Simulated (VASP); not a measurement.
# TiO3 (Pmmn) in VASP: a series of runs, part 2 of 2

VASP 6.6.1. Earlier steps stand in the parts before.

### Step 4. Single point, PBE

This run uses another cell than the first one, of 11.59 Å³/atom.

INCAR reads:

```
PREC = Accurate
ENCUT = 520
EDIFF = 1E-7
ISMEAR = 0
SIGMA = 0.02
LREAL = F
LASPH = T
NELM = 80
ALGO = Normal
ISIF = 2
LWAVE = F
LCHARG = T
GGA = PE
LELF = T
LVHAR = T
NBANDS = 40
```

KPOINTS reads:

```
Automatic mesh
0
Gamma
  10 8 4
```

POSCAR reads:

```
TiO3
1.0
    2.9515351909      0.0000000000      0.0000000000
    0.0000000000      4.0039577450      0.0000000000
    0.0000000000      0.0000000000      7.8462226122
Ti O
2 6
Direct
    0.0000000000      0.0000000000      0.6353098051
    0.5000000000      0.5000000000      0.3646901949
    0.0000000000      0.3196571437      0.2131794010
    0.0000000000      0.6803428563      0.2131794010
    0.5000000000      0.8196571437      0.7868205990
    0.5000000000      0.1803428563      0.7868205990
    0.5000000000      0.0000000000      0.4596167796
    0.0000000000      0.5000000000      0.5403832204
```

Potentials or basis: VASP PAW PBE potentials, release 64 (Ti_sv, O).

On the command line:

```
> cat potpaw_PBE.64/Ti_sv/POTCAR potpaw_PBE.64/O/POTCAR > POTCAR
> mpirun -np 1 vasp_std > vasp.out
```

OUTCAR:

```text
PREC = Accurate
   ENCUT = 520
   EDIFF = 1E-7
   ISMEAR = 0
   LREAL = F
   LASPH = T
   NELM = 80
   ISIF = 2
   GGA = PE

 ion  position               nearest neighbor table
   1  0.000  0.000  0.635-   7 2.02   7 2.02   5 2.03   5 2.03   6 2.03   6 2.03   8 2.14   8 2.14

   2  0.500  0.500  0.365-   8 2.02   8 2.02   3 2.03   3 2.03   4 2.03   4 2.03   7 2.14   7 2.14

   3  0.000  0.320  0.213-   4 1.44   2 2.03   2 2.03
   4  0.000  0.680  0.213-   3 1.44   2 2.03   2 2.03
   5  0.500  0.820  0.787-   6 1.44   1 2.03   1 2.03
   6  0.500  0.180  0.787-   5 1.44   1 2.03   1 2.03
   7  0.500  0.000  0.460-   1 2.02   1 2.02   2 2.14   2 2.14
   8  0.000  0.500  0.540-   2 2.02   2 2.02   1 2.14   1 2.14

  LATTYP: Found a simple orthorhombic cell.
 ALAT       =     2.9515351909
 B/A-ratio  =     1.3565678489
 C/A-ratio  =     2.6583530620

  Lattice vectors:

 A1 = (   2.9515351909,   0.0000000000,   0.0000000000)
 A2 = (   0.0000000000,   4.0039577450,   0.0000000000)
 A3 = (   0.0000000000,   0.0000000000,   7.8462226122)

Analysis of symmetry for initial positions (statically):
=====================================================================
 Subroutine PRICEL returns:
 Original cell was already a primitive cell.

 Routine SETGRP: Setting up the symmetry group for a
 simple orthorhombic supercell.

 Subroutine GETGRP returns: Found  8 space group operations
 (whereof  4 operations were pure point group operations)
 out of a pool of  8 trial point group operations.

The static configuration has the point symmetry C_2v.
 The point group associated with its full space group is D_2h.

Analysis of symmetry for dynamics (positions and initial velocities):
=====================================================================
 Subroutine PRICEL returns:
[... 139 lines left out ...]
   IALGO  =     38    algorithm
   IMIX   =      4    mixing-type and parameters
     AMIX     =   0.40;   BMIX     =  1.00
     AMIX_MAG =   1.60;   BMIX_MAG =  1.00
  volume/ion in A,a.u.               =      11.59        78.22
  Fermi-wavevector in a.u.,A,eV,Ry     =   1.415987  2.675827 27.279937  2.005019
  Thomas-Fermi vector in A             =   2.537368
   LORBIT       =      0    0 simple, 1 ext, 2 COOP (PROOUT), +10 PAW based schemes
   GGA     = PE    functional components
   LHFCALC =     F    Hartree Fock is set to
   AEXX    =    0.0000 exact exchange contribution
   IVDW    =     0    specifies the selected vdW correction
   LEPSILON=     F    determine dielectric tensor
   LRPA    =     F    only Hartree local field effects (RPA)
 non-spin polarized calculation
 Gauss-broadening in eV      SIGMA  =   0.02
  energy-cutoff  :      520.00
  volume of cell :       92.73
 maximum number of plane-waves:      2541
 NGX is ok and might be reduce to    24

 number of electron      59.9999967 magnetization

 Free energy of the ion-electron system (eV)
  ---------------------------------------------------
  ext. energy  EPLUGINS =         0.00000000
  ---------------------------------------------------
  free energy    TOTEN  =       -62.42197767 eV

  energy without entropy =      -62.42197767  energy(sigma->0) =      -62.42197767

 E-fermi :   2.5665     XC(G=0): -10.1021

 val. band max:        2.3196015092   @ k =   0.0000   0.0000   0.5000
 cond. band min:       4.6896864146   @ k =   0.0000   0.3750   0.0000
 fundamental gap:      2.3700849054
 Fermi energy:         2.5665402226

 k-point     1 :       0.0000    0.0000    0.0000
  band No.  band energies     occupation
      1     -54.3128      2.00000
      2     -54.2894      2.00000
      3     -30.8254      2.00000
      4     -30.6937      2.00000
      5     -30.4769      2.00000
      6     -30.4409      2.00000
[... 1021 lines left out ...]
     39       7.4842      0.00000
     40       7.4842      0.00000

 [... further k-points ...]
[... 5 lines left out ...]
  --------------------------------------------------------------------------------------
  -------------------------------------------------------------------------------------
  Total        0.5553748      0.9446079      0.3422959      0.0000000      0.0000000      0.0000000
  in kB        9.5961872     16.3216506      5.9144471      0.0000000      0.0000000      0.0000000
  external PRESSURE =      10.6107616 kB  Pullay stress =       0.0000000 kB

 VOLUME and BASIS-vectors are now :
 -----------------------------------------------------------------------------
  energy-cutoff  :      520.00
  volume of cell :       92.73
      direct lattice vectors                 reciprocal lattice vectors
     2.951535191  0.000000000  0.000000000     0.338806735  0.000000000  0.000000000
     0.000000000  4.003957745  0.000000000     0.000000000  0.249752885  0.000000000
     0.000000000  0.000000000  7.846222612     0.000000000  0.000000000  0.127449863

 POSITION                                       TOTAL-FORCE (eV/Angst)
 -----------------------------------------------------------------------------------
      0.00000      0.00000      4.98478         0.000000      0.000000     -0.055493
      1.47577      2.00198      2.86144         0.000000      0.000000      0.055493
      0.00000      1.27989      1.67265         0.000000     -0.329762     -0.062558
      0.00000      2.72406      1.67265         0.000000      0.329762     -0.062558
      1.47577      3.28187      6.17357         0.000000     -0.329762      0.062558
      1.47577      0.72209      6.17357         0.000000      0.329762      0.062558
      1.47577      0.00000      3.60626         0.000000      0.000000     -0.031261
      0.00000      2.00198      4.23997         0.000000      0.000000      0.031261
 -----------------------------------------------------------------------------------
    total drift:                                0.000000      0.000000      0.000000

  FREE ENERGIE OF THE ION-ELECTRON SYSTEM (eV)
  ---------------------------------------------------
  free  energy   TOTEN  =       -62.4219776715 eV

  energy  without entropy=      -62.4219776715  energy(sigma->0) =      -62.42197767
```

OSZICAR:

```text
N       E                     dE             d eps       ncg     rms          rms(c)
DAV:   1     0.830760628976E+03    0.83076E+03   -0.31320E+04  7384   0.170E+03
DAV:   2     0.511229379840E+02   -0.77964E+03   -0.72379E+03  7840   0.514E+02
DAV:   3    -0.688056648550E+02   -0.11993E+03   -0.11789E+03  9792   0.196E+02
DAV:   4    -0.769185648076E+02   -0.81129E+01   -0.80896E+01 11960   0.467E+01
DAV:   5    -0.773070896430E+02   -0.38852E+00   -0.38844E+00  9296   0.723E+00    0.301E+01
DAV:   6    -0.638934166995E+02    0.13414E+02   -0.65294E+01 10128   0.768E+01    0.133E+01
DAV:   7    -0.630299528369E+02    0.86346E+00   -0.13847E+01  8736   0.385E+01    0.105E+01
DAV:   8    -0.624627331857E+02    0.56722E+00   -0.15724E+00  9192   0.115E+01    0.446E+00
DAV:   9    -0.625250574083E+02   -0.62324E-01   -0.83858E-01 11064   0.810E+00    0.310E+00
DAV:  10    -0.624210922439E+02    0.10397E+00   -0.33105E-01  9352   0.621E+00    0.455E-01
DAV:  11    -0.624237990119E+02   -0.27068E-02   -0.32940E-02 10320   0.140E+00    0.423E-01
DAV:  12    -0.624220609575E+02    0.17381E-02   -0.45822E-03  9792   0.601E-01    0.106E-01
DAV:  13    -0.624220010805E+02    0.59877E-04   -0.10992E-03  9544   0.197E-01    0.632E-02
DAV:  14    -0.624219747989E+02    0.26282E-04   -0.14058E-04  9048   0.844E-02    0.192E-02
DAV:  15    -0.624219862207E+02   -0.11422E-04   -0.41559E-05  9584   0.501E-02    0.244E-02
DAV:  16    -0.624219791196E+02    0.71010E-05   -0.10114E-05  9232   0.333E-02    0.102E-02
DAV:  17    -0.624219776311E+02    0.14885E-05   -0.45955E-06 10544   0.181E-02    0.116E-03
DAV:  18    -0.624219776715E+02   -0.40379E-07   -0.31451E-07  7136   0.406E-03
   1 F= -.62421978E+02 E0= -.62421978E+02  d E =-.219024E-70
```

Run time: 5.2 min. Hardware: 1 thread of AMD EPYC 7R13 (Zen 3), shared host; peak memory 0.34 GiB.

Results:

```
Free energy            : -62.4220 eV
Pressure               : 1.1 GPa
Largest force          : 0.336 eV/Å
Band gap on the k mesh : 2.37 eV (least direct gap 2.44 eV)
```

Forces on the atoms (eV/Å):
```
Ti   0.000  0.000 -0.055
Ti   0.000  0.000  0.055
O    0.000 -0.330 -0.063
O    0.000  0.330 -0.063
O    0.000 -0.330  0.063
O    0.000  0.330  0.063
O    0.000  0.000 -0.031
O    0.000  0.000  0.031
```

A k mesh can miss the band edges.

### Step 5. Overview

| task | cell | k mesh | cutoff (eV) | smearing | gap on the mesh (eV) | pressure (GPa) | largest force (eV/Å) |
| --- | --- | --- | --- | --- | --- | --- | --- |
| single point | a = 2.953, b = 4.006, c = 7.680 Å, 8 atoms, atomic positions A | 4 × 4 × 4 | 520 | gaussian 0.1 eV | 2.35 | 1.1 | 0.34 |
| relaxation of cell and atoms | relaxed from a = 3.778, b = 4.699, c = 3.975 Å, 8 atoms, atomic positions B | 4 × 4 × 4 | 600 | gaussian 0.1 eV | 1.15 | -0.1 | 0.02 |
| single point | a = 2.952, b = 4.004, c = 7.846 Å, 8 atoms, atomic positions C | 10 × 8 × 4 | 520 | gaussian 0.02 eV | 2.37 | 1.1 | 0.34 |

Alike in all rows: level PBE; potentials or basis VASP PAW PBE potentials, release 64 (Ti_sv, O); no spin polarisation.

Caveats: some runs use coarse meshes; a cell axis changed by over 15 % at a fixed basis, so the end point is rough (at least some runs).

Total energies depend on the potentials used, so only differences within one code and one set of settings carry meaning.
